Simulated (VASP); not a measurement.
A run of VASP 6.6.1:

File INCAR:

```
SYSTEM = Al14SiO24
PREC = Accurate
ENCUT = 520
EDIFF = 1E-6
ISMEAR = -1
SIGMA = 0.01
LREAL = Auto
LASPH = .True.
NELM = 200
ALGO = Normal
ISIF = 2
LWAVE = .False.
LCHARG = .True.
ISPIN = 2
MAGMOM = 0 0 0 0 0 0 0 0 0 0 0 0 0 0 0 0 0.01 0.01 0 0.13 0 0 0 0.01 0.02 0.01 0.23 0.11 0.21 0 0.02 0 0.01 0.01 0.06 0 0 0.05 0.02
LORBIT = 11
NUPDOWN = 1.0
GGA = PE
LELF = .True.
LVHAR = .True.
NBANDS = 124
NELECT = 191.0
GGA_COMPAT = .False.
```

File KPOINTS:

```
Automatic mesh
0
Gamma
  1 1 1
  0 0 0
```

File POSCAR:

```
Al14SiO24
1.0
    2.4039417622      1.3879164235      4.3742070937
   -4.8078835245      2.7758328471      8.7484141875
    0.0000000000     -5.5516656942      8.7484141875
Si Al O
1 14 24
Direct
    0.6556335727      0.3283647924      0.3362339219
    0.1461975278      0.0756691206      0.0724555767
    0.3495710919      0.1743769295      0.1747466711
    0.6472178610      0.3248809110      0.8224051557
    0.8431202106      0.4270961966      0.9296645660
    0.1405153259      0.0925981521      0.5627105703
    0.3552901748      0.1752471397      0.6735150645
    0.6414463486      0.8232684633      0.3278357736
    0.8471092684      0.9255869815      0.4288732166
    0.1237139873      0.5614994468      0.0962977740
    0.3393755904      0.6798901456      0.1741142861
    0.6487616680      0.8248570167      0.8231451349
    0.8576647511      0.9243867204      0.9233818742
    0.1751406119      0.5663498885      0.5677988903
    0.3518594055      0.6746031632      0.6822311542
    0.4414104577      0.0281765538      0.3742783926
    0.9335782169      0.1294134362      0.2816323430
    0.0386262840      0.3683085797      0.2164306330
    0.7474277718      0.2204394389      0.0280828592
    0.3033783068      0.2681236390      0.4656006370
    0.5530263135      0.4607971761      0.1377064495
    0.4429956138      0.0283200769      0.8743202227
    0.9429805124      0.1279586038      0.7733407332
    0.0521620965      0.3751484601      0.7225819436
    0.7482844987      0.2161133963      0.5247772333
    0.2494397948      0.2750962276      0.9698808945
    0.5194797803      0.4786855119      0.6426658309
    0.4209003292      0.5241174326      0.3705869211
    0.9397749889      0.6449499348      0.2612540743
    0.0556132726      0.8794633396      0.2223445653
    0.7447018789      0.7212973502      0.0312635568
    0.2470992355      0.7773325095      0.4722654759
    0.5536803226      0.9739605240      0.1239479799
    0.4353697879      0.5275555642      0.8861877082
    0.9336051531      0.6247689004      0.7861195229
    0.0548910485      0.8770253901      0.7214606544
    0.7534573018      0.7199609419      0.5285635905
    0.2525205526      0.7801426962      0.9698265999
    0.5551887815      0.9661543491      0.6283354625
```

Potentials or basis: VASP PAW PBE potentials, release 64 (Si, Al, O).

Command:

```bash
$ cat potpaw_PBE.64/Si/POTCAR potpaw_PBE.64/Al/POTCAR potpaw_PBE.64/O/POTCAR > POTCAR
$ mpirun -np 1 vasp_gam > vasp.out
```

Hardware: 1 thread of Intel Xeon 8481C, on a shared host.

Question: Estimate the wall time of this run.

Answer: Run time: 10 min on 1 thread of Intel Xeon 8481C, on a shared host, peak memory 0.74 GiB. Counts: scf iterations 25, k points 1.
